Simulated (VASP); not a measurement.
Cu, 2 atoms in the cell. It takes space group P6_3/mmc (No. 194, hexagonal). The conventional cell has a = 2.737 Å, b = 2.737 Å, c = 3.784 Å, α = 90.00°, β = 90.00°, γ = 120.00°. Cu (site symmetry -6m2) has 12 Cu at 2.46 to 2.74 Å within 3.3 Å. This isn't the form of Cu at room conditions, which is fcc. This cell differs from its parent crystal: strain +0.080 along x and y, -0.080 along z.

```yaml
Program: VASP 6.6.1
Task: single point
Functional: PBEsol
Potentials_or_basis: VASP PAW PBE potentials, release 64 (Cu)
Cutoff: 520 eV
k_mesh: 24 × 24 × 12
Occupations: gaussian, width 0.15 eV
Spin: no spin polarisation
Dipole_correction: no
Further_INCAR_settings: ALGO = Fast; EDIFF = 1e-07; NBANDS = 18
```

Potentials or basis: VASP PAW PBE potentials, release 64 (Cu).

Command:

```bash
$ cat potpaw_PBE.64/Cu/POTCAR > POTCAR
$ mpirun -np 1 vasp_std > vasp.out
```

Hardware: 1 thread of Intel Xeon 8259CL, on a shared host.

Problem. Estimate the wall time of this run.

Solution. It took 6.6 min on 1 thread of Intel Xeon 8259CL, on a shared host, peak memory 0.23 GiB. Counts: scf iterations 16, k points 427.
